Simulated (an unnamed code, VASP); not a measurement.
# One calculation of SnO, two programs

File INCAR:

```
SYSTEM = SnO
PREC     = Accurate       ! precision mode
ENCUT    = 1340           ! plane-wave cutoff, eV
EDIFF    = 1E-6           ! SCF threshold, eV
ISMEAR   = 0              ! smearing method
SIGMA    = 0.03           ! smearing width, eV
LREAL    = .FALSE.        ! projectors in reciprocal space
LASPH    = .TRUE.         ! aspherical terms in the spheres
NELM     = 120            ! most SCF steps
ALGO     = Normal         ! electronic algorithm
ISIF     = 2              ! what is computed and relaxed
LWAVE    = .FALSE.        ! write WAVECAR
LCHARG   = .FALSE.        ! write CHGCAR
GGA      = CA             ! functional
NBANDS   = 28             ! bands
GGA_COMPAT= .FALSE.
```

File KPOINTS:

```
Automatic mesh
0
G
  10 10 8
  0 0 0
```

POSCAR

```
SnO
1.0
    3.6831088220      0.0000000000      0.0000000000
    0.0000000000      3.6831088220      0.0000000000
    0.0000000000      0.0000000000      5.1532524170
Sn O
2 2
Direct
    0.0000000000      0.5000000000      0.2385000000
    0.5000000000      0.0000000000      0.7615000000
    0.0000000000      0.0000000000      0.0000000000
    0.5000000000      0.5000000000      0.0000000000
```

Input for the unnamed code:

```yaml
crystal:
  lattice:
    - [3.683108822, 0.0, 0.0]
    - [0.0, 3.683108822, 0.0]
    - [0.0, 0.0, 5.153252417]
  atoms:
    - { symbol: Sn, position: [0.0, 0.5, 0.2385] }
    - { symbol: Sn, position: [0.5, 0.0, 0.7615] }
    - { symbol: O, position: [0.0, 0.0, 0.0] }
    - { symbol: O, position: [0.5, 0.5, 0.0] }
basis:
  ecutwfc: 420
kpoints:
  mp_grid: { grid: [10, 10, 8] }
hamiltonian:
  xc: lda
scf:
  occupations: { method: gaussian, width: 0.03 }
output:
  forces: true
  stress: true
  eigenvalues: true
```

Alike in both runs: task single point; functional LDA; k mesh 10 × 10 × 8; occupations gaussian, width 0.03 eV; no spin polarisation.

```csv
,VASP,unnamed code
version,VASP 6.6.1,unnamed code
potentials or method,"VASP PAW LDA potentials, release 64 (Sn_d, O_h)","scalar-relativistic, plane waves, PAW"
plane-wave cutoff (eV),1340,420
valence electrons in the cell,40,40
```

The unnamed code gave:

```
gap on the k mesh at the Fermi level (eV)                     : none
pressure (GPa)                                                : -1.6
traceless stress, the component that is largest in VASP (GPa) : -5.42
rms of the force components (eV/Å)                            : 0.369
```

Problem. Which values does VASP return?

Solution. gap on the k mesh at the Fermi level (eV): none; pressure (GPa): -1.3; traceless stress, the component that is largest in VASP (GPa): -5.34; rms of the force components (eV/Å): 0.328.

LDA's correlation is that of Perdew and Zunger in VASP and of Perdew and Wang (1992) in the unnamed code. Atom by atom the forces differ by 0.042 eV/Å (rms over components). A gap of «none» marks a metal or a gap that the smearing closes.

How long it took:

|  | unnamed code | VASP |
| --- | --- | --- |
| wall time | 11 s | not given |
| run on | 1 thread | 1 core |
| processor | not recorded | Intel Xeon Platinum 8488C (Sapphire Rapids) |
| launch command | `dft run input.yaml --threads 1 --pin off --max-ram 1228MiB --backend cpu --events-out ev --progress --plain --runs-dir out` | `mpirun -np 1 vasp_std > vasp.out` |

Each run was timed once on a shared host, so it is rough. A time includes anything else that the run computed. The unnamed code was a development build.
